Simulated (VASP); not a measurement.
# Al4BSbP2 (P3m1) in VASP: notebook

The runs below take Al4BSbP2 through single point, with PBE.

Program: VASP 6.6.1. These are calculated values, not measurements. Logs are shortened: lines on timing, memory, paths and dates and some standing lists are left out, and cuts for length are marked.

## (1) The cell of the first run

It takes space group P3m1 (No. 156, trigonal). Conventional cell: a = 6.060 Å, b = 6.060 Å, c = 4.829 Å, α = 90.00°, β = 90.00°, γ = 120.00°. Within 2.7 Å of Al (site symmetry m) lie 1 B at 2.05 Å and 1 P at 2.51 Å and 2 Al at 2.55 Å. Al (site symmetry 3m) has 2 P at 2.37 to 2.46 Å and 6 Al at 3.05 Å within 3.1 Å. B (site symmetry 3m) has 3 Al at 2.05 Å and 2 Sb at 2.31 to 2.52 Å within 2.7 Å. Sb (site symmetry 3m) has 2 B at 2.31 to 2.52 Å and 3 Al at 3.01 Å within 3.1 Å. P (site symmetry 3m) has 6 Al at 2.51 to 3.16 Å within 3.3 Å. Within 3.1 Å of P (site symmetry 3m) lie 2 Al at 2.37 to 2.46 Å.

The cell was generated, and may not be a known phase.

## (2) Single point, PBE

INCAR

```
SYSTEM = Al4BSbP2
ALGO = Normal ; EDIFF = 1E-6
ENCUT = 500 ; GGA = PE
GGA_COMPAT = .False. ; ISIF = 2
ISMEAR = 0 ; LASPH = .True.
LCHARG = .True. ; LELF = .True.
LREAL = .False. ; LVHAR = .True.
LWAVE = .False. ; NBANDS = 25
NELM = 120 ; PREC = Accurate
SIGMA = 0.2
```

KPOINTS

```
k-points
0
Gamma
  3 3 4
  0 0 0
```

POSCAR

```
Al4BSbP2
1.0
    6.0599269335      0.0000000030      0.0000000000
   -3.0299634693      5.2480506680      0.0000000000
    0.0000000000      0.0000000000      4.8293875374
Al B Sb P
4 1 1 2
Direct
    0.8598309840      0.1401690160      0.6052871384
    0.8598309840      0.7196619680      0.6052871384
    0.2803380320      0.1401690160      0.6052871384
    0.3333333333      0.6666666667      0.5572273920
    0.6666666667      0.3333333333      0.5442335746
    0.6666666667      0.3333333333      0.0666509192
    0.0000000000      0.0000000000      1.0266873080
    0.3333333333      0.6666666667      0.0662045511
```

Potentials or basis: VASP PAW PBE potentials, release 64 (Al, B, Sb, P).

Run with:

```
$ cat potpaw_PBE.64/Al/POTCAR potpaw_PBE.64/B/POTCAR potpaw_PBE.64/Sb/POTCAR potpaw_PBE.64/P/POTCAR > POTCAR
$ mpirun -np 1 vasp_std > vasp.out
```

OUTCAR:

```text
SYSTEM = Al4BSbP2
   EDIFF = 1E-6
   ENCUT = 500
   GGA = PE
   ISIF = 2
   ISMEAR = 0
   LASPH = .True.
   LREAL = .False.
   NELM = 120
   PREC = Accurate

 ion  position               nearest neighbor table
   1  0.860  0.140  0.605-   5 2.05   7 2.51   2 2.55   3 2.55   6 3.01   4 3.05   4 3.05   7 3.16
                             6 3.30
   2  0.860  0.720  0.605-   5 2.05   7 2.51   1 2.55   3 2.55   6 3.01   4 3.05   4 3.05   7 3.16
                             6 3.30
   3  0.280  0.140  0.605-   5 2.05   7 2.51   1 2.55   2 2.55   6 3.01   4 3.05   4 3.05   7 3.16
                             6 3.30
   4  0.333  0.667  0.557-   8 2.37   8 2.46   3 3.05   2 3.05   1 3.05   1 3.05   3 3.05   2 3.05

   5  0.667  0.333  0.544-   1 2.05   2 2.05   3 2.05   6 2.31   6 2.52
   6  0.667  0.333  0.067-   5 2.31   5 2.52   1 3.01   2 3.01   3 3.01   1 3.30   2 3.30   3 3.30

   7  0.000  0.000  0.027-   1 2.51   2 2.51   3 2.51   1 3.16   2 3.16   3 3.16
   8  0.333  0.667  0.066-   4 2.37   4 2.46

  LATTYP: Found a hexagonal cell.
 ALAT       =     6.0599269335
 C/A-ratio  =     0.7969382454

  Lattice vectors:

 A1 = (   6.0599269335,   0.0000000030,   0.0000000000)
 A2 = (  -3.0299634693,   5.2480506680,   0.0000000000)
 A3 = (   0.0000000000,   0.0000000000,   4.8293875374)

Analysis of symmetry for initial positions (statically):
=====================================================================
 Subroutine PRICEL returns:
 Original cell was already a primitive cell.

 Routine SETGRP: Setting up the symmetry group for a
 hexagonal supercell.

 Subroutine GETGRP returns: Found  6 space group operations
 (whereof  6 operations were pure point group operations)
 out of a pool of 24 trial point group operations.

The static configuration has the point symmetry C_3v.

Analysis of symmetry for dynamics (positions and initial velocities):
=====================================================================
 Subroutine PRICEL returns:
 Original cell was already a primitive cell.

 Routine SETGRP: Setting up the symmetry group for a
 hexagonal supercell.

 Subroutine GETGRP returns: Found  6 space group operations
 (whereof  6 operations were pure point group operations)
 out of a pool of 24 trial point group operations.

The dynamic configuration has the point symmetry C_3v.

 Subroutine INISYM returns: Found  6 space group operations
 (whereof  6 operations are pure point group operations),
 and found     1 'primitive' translations

----------------------------------------------------------------------------------------

                                     Primitive cell

  volume of cell :     153.5881

  direct lattice vectors                    reciprocal lattice vectors
     6.059926933  0.000000003  0.000000000     0.165018491  0.095273470  0.000000000
    -3.029963469  5.248050668  0.000000000    -0.000000000  0.190546941  0.000000000
     0.000000000  0.000000000  4.829387537     0.000000000  0.000000000  0.207065594

  length of vectors
     6.059926933  6.059926933  4.829387537     0.190546941  0.190546941  0.207065594

  position of ions in fractional coordinates (direct lattice)
     0.859830984  0.140169016  0.605287138
     0.859830984  0.719661968  0.605287138
     0.280338032  0.140169016  0.605287138
     0.333333333  0.666666667  0.557227392
     0.666666667  0.333333333  0.544233575
     0.666666667  0.333333333  0.066650919
     0.000000000  0.000000000  0.026687308
     0.333333333  0.666666667  0.066204551

  ion indices of the primitive-cell ions
   primitive index   ion index
                 1           1
                 2           2
                 3           3
                 4           4
                 5           5
                 6           6
                 7           7
                 8           8

----------------------------------------------------------------------------------------

 KPOINTS: k-points

Automatic generation of k-mesh.
 Grid dimensions read from file:
 generate k-points for:    3    3    4

 Generating k-lattice:

  Cartesian coordinates                     Fractional coordinates (reciprocal lattice)
     0.055006164  0.031757823  0.000000000     0.333333333  0.000000000  0.000000000
    -0.000000000  0.063515647  0.000000000     0.000000000  0.333333333  0.000000000
     0.000000000  0.000000000  0.051766399     0.000000000  0.000000000  0.250000000

  Length of vectors
     0.063515647  0.063515647  0.051766399

  Shift w.r.t. Gamma in fractional coordinates (k-lattice)
     0.000000000  0.000000000  0.000000000

 Subroutine IBZKPT returns following result:
 ===========================================

 Found     10 irreducible k-points:

 Following reciprocal coordinates:
            Coordinates               Weight
  0.000000  0.000000  0.000000      1.000000
  0.333333  0.000000  0.000000      6.000000
  0.333333  0.333333  0.000000      2.000000
  0.000000  0.000000  0.250000      2.000000
  0.333333  0.000000  0.250000      6.000000
  0.000000  0.333333  0.250000      6.000000
  0.333333  0.333333  0.250000      4.000000
  0.000000  0.000000  0.500000      1.000000
  0.333333  0.000000  0.500000      6.000000
  0.333333  0.333333  0.500000      2.000000
   k-points           NKPTS =     10   k-points in BZ     NKDIM =     10   number of bands    NBANDS=     25
   number of dos      NEDOS =    301   number of ions     NIONS =      8
   total plane-waves  NPLWV =  82944
   dimension x,y,z NGX =    48 NGY =   48 NGZ =   36
   dimension x,y,z NGXF=    96 NGYF=   96 NGZF=   72
   ions per type =               4   1   1   2
   NGX,Y,Z   is equivalent  to a cutoff of  13.17, 13.17, 12.39 a.u.
   NGXF,Y,Z  is equivalent  to a cutoff of  26.34, 26.34, 24.79 a.u.
 SYSTEM =  Al4BSbP2
   PREC   = accura    normal or accurate (medium, high low for compatibility)
   ISTART =      0    job   : 0-new  1-cont  2-samecut
   ICHARG =      2    charge: 1-file 2-atom 10-const
   ISPIN  =      1    spin polarized calculation?
   LNONCOLLINEAR =      F non collinear calculations
   LSORBIT =      F    spin-orbit coupling
   LASPH  =      T    aspherical Exc in radial PAW
   ENCUT  =  500.0 eV  36.75 Ry    6.06 a.u.  11.05 11.05  8.81*2*pi/ulx,y,z
   NELM   =    120;   NELMIN=  2; NELMDL= -5     # of ELM steps
   EDIFF  = 0.1E-05   stopping-criterion for ELM
   LREAL  =      F    real-space projection
   EDIFFG = 0.1E-04   stopping-criterion for IOM
   NSW    =      0    number of steps for IOM
   IBRION =     -1    ionic relax: 0-MD 1-quasi-New 2-CG
   NFREE  =      0    steps in history (QN), initial steepest desc. (CG)
   ISIF   =      2    stress and relaxation
   ISYM   =      2    0-nonsym 1-usesym 2-fastsym
   POTIM  = 0.5000    time-step for ionic-motion
   TEBEG  =    0.0;   TEEND  =   0.0 temperature during run
   PSTRESS=    0.0 pullay stress
   NELECT =      30.0000    total number of electrons
   NUPDOWN=      -1.0000    fix difference up-down
   EMIN   =  10.00;   EMAX   =-10.00  energy-range for DOS
   EFERMI =   0.00;   METHOD = LEGACY
   ISMEAR =     0;   SIGMA  =   0.20  broadening in eV -4-tet -1-fermi 0-gaus
   EFERMI_NEDOS =   21; number of points for ismear=-14 and -15
   IALGO  =     38    algorithm
   IMIX   =      4    mixing-type and parameters
     AMIX     =   0.40;   BMIX     =  1.00
     AMIX_MAG =   1.60;   BMIX_MAG =  1.00
  volume/ion in A,a.u.               =      19.20       129.56
  Fermi-wavevector in a.u.,A,eV,Ry     =   0.949867  1.794988 12.275818  0.902247
  Thomas-Fermi vector in A             =   2.078190
   LORBIT       =      0    0 simple, 1 ext, 2 COOP (PROOUT), +10 PAW based schemes
   GGA     = PE    functional components
   LHFCALC =     F    Hartree Fock is set to
   AEXX    =    0.0000 exact exchange contribution
   IVDW    =     0    specifies the selected vdW correction
   LEPSILON=     F    determine dielectric tensor
   LRPA    =     F    only Hartree local field effects (RPA)
 non-spin polarized calculation
 Gauss-broadening in eV      SIGMA  =   0.20
  energy-cutoff  :      500.00
  volume of cell :      153.59
 maximum number of plane-waves:      3918
 NGX is ok and might be reduce to    48

 number of electron      30.0000000 magnetization

 Free energy of the ion-electron system (eV)
  ---------------------------------------------------
  ext. energy  EPLUGINS =         0.00000000
  ---------------------------------------------------
  free energy    TOTEN  =       -32.85686125 eV

  energy without entropy =      -32.79151533  energy(sigma->0) =      -32.82418829

 E-fermi :   6.0548     XC(G=0):  -9.7570

 val. band max:        5.9422369037   @ k =   0.0000   0.0000   0.2500
 cond. band min:       6.1460044954   @ k =   0.3333   0.0000   0.0000
 fundamental gap:      0.2037675917
 Fermi energy:         6.0547659269

 k-point     1 :       0.0000    0.0000    0.0000
  band No.  band energies     occupation
      1      -6.0486      2.00000
      2      -3.7633      2.00000
      3      -3.4690      2.00000
      4       0.0626      2.00000
      5       0.7973      2.00000
      6       0.7973      2.00000
[... 17 lines left out ...]
     24      10.7005      0.00000
     25      11.4143      0.00000

 k-point     2 :       0.3333    0.0000    0.0000
  band No.  band energies     occupation
      1      -5.6059      2.00000
      2      -4.4019      2.00000
      3      -3.7815      2.00000
      4       0.1788      2.00000
      5       0.3728      2.00000
      6       0.9119      2.00000
[... 17 lines left out ...]
     24      10.8277      0.00000
     25      11.1861      0.00000

 k-point     3 :       0.3333    0.3333    0.0000
  band No.  band energies     occupation
      1      -5.0038      2.00000
      2      -4.8731      2.00000
      3      -4.2327      2.00000
      4       0.5642      2.00000
      5       0.7236      2.00000
      6       0.9681      2.00000
[... 17 lines left out ...]
     24       9.4082      0.00000
     25      10.1205      0.00000

 k-point     4 :       0.0000    0.0000    0.2500
  band No.  band energies     occupation
      1      -5.7329      2.00000
      2      -3.6289      2.00000
      3      -3.2946      2.00000
      4      -1.9957      2.00000
      5       0.5300      2.00000
      6       1.1538      2.00000
[... 17 lines left out ...]
     24      11.1794      0.00000
     25      12.0671      0.00000

 k-point     5 :       0.3333    0.0000    0.2500
  band No.  band energies     occupation
      1      -5.2965      2.00000
      2      -4.1681      2.00000
      3      -3.5795      2.00000
      4      -1.7633      2.00000
      5      -0.2702      2.00000
      6       0.5378      2.00000
[... 17 lines left out ...]
     24      11.3819      0.00000
     25      11.6314      0.00000

 k-point     6 :       0.0000    0.3333    0.2500
  band No.  band energies     occupation
      1      -5.2981      2.00000
      2      -4.1457      2.00000
      3      -3.6147      2.00000
      4      -1.7278      2.00000
      5      -0.2713      2.00000
      6       0.5377      2.00000
[... 17 lines left out ...]
     24      11.3580      0.00000
     25      11.6793      0.00000

 k-point     7 :       0.3333    0.3333    0.2500
  band No.  band energies     occupation
      1      -4.6592      2.00000
      2      -4.6431      2.00000
      3      -4.0159      2.00000
      4      -1.4785      2.00000
      5      -0.4764      2.00000
      6      -0.0573      2.00000
[... 17 lines left out ...]
     24      10.7193      0.00000
     25      11.2588      0.00000

 k-point     8 :       0.0000    0.0000    0.5000
  band No.  band energies     occupation
      1      -5.1939      2.00000
      2      -3.8531      2.00000
      3      -3.0303      2.00000
      4      -2.8109      2.00000
      5      -0.4762      2.00000
      6       0.9583      2.00000
[... 17 lines left out ...]
     24      11.9550      0.00000
     25      12.3212      0.00000

 k-point     9 :       0.3333    0.0000    0.5000
  band No.  band energies     occupation
      1      -4.7930      2.00000
      2      -3.8031      2.00000
      3      -3.2945      2.00000
      4      -3.1002      2.00000
      5      -1.2192      2.00000
      6       0.1118      2.00000
[... 17 lines left out ...]
     24      11.3074      0.00000
     25      11.4419      0.00000

 k-point    10 :       0.3333    0.3333    0.5000
  band No.  band energies     occupation
      1      -4.3804      2.00000
      2      -3.8595      2.00000
      3      -3.7330      2.00000
      4      -3.0259      2.00000
      5      -1.3651      2.00000
      6      -0.8197      2.00000
[... 17 lines left out ...]
     24      10.0982      0.00000
     25      10.4529      0.00000

------------------------ aborting loop because EDIFF is reached ----------------------------------------

  FORCE on cell =-STRESS in cart. coord.  units (eV):
  Direction    XX          YY          ZZ          XY          YZ          ZX
  --------------------------------------------------------------------------------------
  -------------------------------------------------------------------------------------
  Total        0.0024414      0.0024414      0.0928924      0.0000000      0.0000000      0.0000000
  in kB        0.0254677      0.0254677      0.9690214      0.0000000      0.0000000      0.0000000
  external PRESSURE =       0.3399856 kB  Pullay stress =       0.0000000 kB

 VOLUME and BASIS-vectors are now :
 -----------------------------------------------------------------------------
  energy-cutoff  :      500.00
  volume of cell :      153.59
      direct lattice vectors                 reciprocal lattice vectors
     6.059926933  0.000000003  0.000000000     0.165018491  0.095273470  0.000000000
    -3.029963469  5.248050668  0.000000000    -0.000000000  0.190546941  0.000000000
     0.000000000  0.000000000  4.829387537     0.000000000  0.000000000  0.207065594

 POSITION                                       TOTAL-FORCE (eV/Angst)
 -----------------------------------------------------------------------------------
      4.78581      0.73561      2.92317         0.002233     -0.001289      0.001953
      3.02996      3.77682      2.92317        -0.000000      0.002578      0.001953
      1.27412      0.73561      2.92317        -0.002233     -0.001289      0.001953
     -0.00000      3.49870      2.69107        -0.000000      0.000000      0.053777
      3.02996      1.74935      2.62831        -0.000000      0.000000      0.021838
      3.02996      1.74935      0.32188        -0.000000      0.000000     -0.013848
      0.00000      0.00000      0.12888        -0.000000      0.000000     -0.009591
     -0.00000      3.49870      0.31973        -0.000000      0.000000     -0.058035
 -----------------------------------------------------------------------------------
    total drift:                               -0.000000      0.000000     -0.000162

  FREE ENERGIE OF THE ION-ELECTRON SYSTEM (eV)
  ---------------------------------------------------
  free  energy   TOTEN  =       -32.8568612488 eV

  energy  without entropy=      -32.7915153275  energy(sigma->0) =      -32.82418829
```

It took 37 s on 1 thread of Intel Xeon (Emerald Rapids), shared host; peak memory 0.29 GiB.

Results:

```
Free energy            : -32.8569 eV
Pressure               : 0.0 GPa
Largest force          : 0.058 eV/Å
Band gap on the k mesh : zero (bands 15 and 16 overlap by 1.17 eV)
```

Forces in eV/Å, atoms in the order of the input:
```
Al   0.002 -0.001  0.002
Al   0.000  0.003  0.002
Al  -0.002 -0.001  0.002
Al   0.000  0.000  0.054
B    0.000  0.000  0.022
Sb   0.000  0.000 -0.014
P    0.000  0.000 -0.010
P    0.000  0.000 -0.058
```

Caveat: the k points lie up to 0.40 Å⁻¹ apart, too coarse for converged energies and pressures of a metal; spin-orbit coupling is left out, which moves the levels of the heavy elements.

## (3) Single point, PBE

This run uses another cell than the first one, of 17.01 Å³/atom.

INCAR

```
SYSTEM = Al4BSbP2
PREC = Accurate
ENCUT = 500
EDIFF = 1E-6
ISMEAR = 0
SIGMA = 0.2
LREAL = .False.
LASPH = .True.
NELM = 120
ALGO = Normal
ISIF = 2
LWAVE = .False.
LCHARG = .False.
GGA = PE
NBANDS = 25
GGA_COMPAT = .False.
```

KPOINTS

```
regular mesh
0
Gamma
  4 4 3
  0 0 0
```

POSCAR

```
Al4BSbP2
1.0
    5.4780716775      0.0000000000      0.0000000000
   -2.7390358387      4.7441492364      0.0000000000
    0.0000000000      0.0000000000      5.2364223189
Al B Sb P
4 1 1 2
Direct
    0.8372942329      0.1627057671      0.7614023087
    0.8372942329      0.6745884658      0.7614023087
    0.3254115342      0.1627057671      0.7614023087
    0.0000000000      0.0000000000      0.2702543683
    0.6666666667      0.3333333333      0.4811754987
    0.3333333333      0.6666666667      0.2855399810
    0.6666666667      0.3333333333      0.1178232803
    0.3333333333      0.6666666667      0.7840966956
```

Potentials or basis: VASP PAW PBE potentials, release 64 (Al, B, Sb, P).

Run with:

```
$ cat potpaw_PBE.64/Al/POTCAR potpaw_PBE.64/B/POTCAR potpaw_PBE.64/Sb/POTCAR potpaw_PBE.64/P/POTCAR > POTCAR
$ mpirun -np 1 vasp_std > vasp.out
```

Wall time 20 s (1 thread of Intel Xeon 8481C, shared host); peak memory 0.26 GiB.

Results (log left out):

* Free energy: -35.1236 eV
* Pressure: -0.1 GPa
* Largest force: 0.060 eV/Å
* Band gap on the k mesh: zero (bands 15 and 16 overlap by 1.59 eV)

Forces in eV/Å, atoms in the order of the input:
```
Al  -0.052  0.030 -0.007
Al   0.000 -0.060 -0.007
Al   0.052  0.030 -0.007
Al   0.000  0.000  0.003
B    0.000  0.000  0.021
Sb   0.000  0.000  0.007
P    0.000  0.000  0.000
P    0.000  0.000 -0.011
```

Levels at points of the mesh, in eV from the Fermi level:
```
           k point  band 12  band 13  band 14  band 15  band 16  band 17  band 18  band 19
(0.00, 0.00, 0.00)    -1.25    -1.25    -0.86    -0.86    -0.82    -0.80     0.91     0.91
(0.50, 0.00, 0.00)    -2.38    -2.27    -1.35    -0.75     0.36     0.96     1.47     1.80
```

Caveat: the k points lie up to 0.40 Å⁻¹ apart, too coarse for converged energies and pressures of a metal; spin-orbit coupling is left out, which moves the levels of the heavy elements.

The gap in the log of VASP goes by the Fermi energy; the results here count the filled bands.